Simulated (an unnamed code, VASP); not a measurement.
## Mg2C in VASP and in the unnamed code

Contents of INCAR:

```
  ALGO = Normal
  EDIFF = 1E-6
  ENCUT = 840
  GGA = PE
  GGA_COMPAT = False
  ISIF = 2
  ISMEAR = -1
  LASPH = True
  LCHARG = True
  LELF = True
  LREAL = False
  LVHAR = True
  LWAVE = False
  NBANDS = 19
  NELM = 120
  PREC = Accurate
  SIGMA = 0.2
```

File KPOINTS:

```
k-points
0
Gamma
  6 6 6
```

The input POSCAR:

```
Mg2C
1.0
    0.0000000000      2.7109426181      2.7109426181
    2.7109426181      0.0000000000      2.7109426181
    2.7109426181      2.7109426181      0.0000000000
C Mg
1 2
Direct
    0.0000000000      0.0000000000      0.0000000000
    0.2500000000      0.2500000000      0.2500000000
    0.7500000000      0.7500000000      0.7500000000
```

Input for the unnamed code:

```yaml
crystal:
  lattice:
    - [0.0, 2.7109426181, 2.7109426181]
    - [2.7109426181, 0.0, 2.7109426181]
    - [2.7109426181, 2.7109426181, 0.0]
  atoms:
    - { symbol: C, position: [0.0, 0.0, 0.0] }
    - { symbol: Mg, position: [0.25, 0.25, 0.25] }
    - { symbol: Mg, position: [0.75, 0.75, 0.75] }
kpoints:
  mp_grid: { grid: [6, 6, 6] }
hamiltonian:
  xc: pbe
scf:
  occupations: { method: fermi_dirac, width: 0.2 }
  n_extra_bands: 4
output:
  forces: true
  stress: true
  eigenvalues: true
```

Alike in both runs: task single point; functional PBE; k mesh 6 × 6 × 6; occupations fermi-dirac, width 0.2 eV; no spin polarisation.

```csv
,VASP,unnamed code
version,VASP 6.6.1,unnamed code
potentials or method,"VASP PAW PBE potentials, release 64 (C, Mg_sv)",plane waves
plane-wave cutoff (eV),840,420
valence electrons in the cell,24,24
```

```tsv
	VASP	unnamed code	unnamed code less VASP
pressure (GPa)	1.7	1.9	+0.24
```

How long it took:

|  | VASP | unnamed code |
| --- | --- | --- |
| wall time | not given | 0.61 s |
| run on | 1 core | 4 threads |
| processor | Intel Xeon Platinum 8488C (Sapphire Rapids) | Arm Neoverse N1 |
| launch command | `mpirun -np 1 vasp_std > vasp.out` | `dft run input.yaml --threads 4 --pin off --max-ram 3686MiB --backend cpu --events-out ev --progress --plain --runs-dir out` |

Each time is that of a single run on a shared host, so it is rough. A time includes anything else that the run computed. The unnamed code was a development build. These times show the scale of the cost.
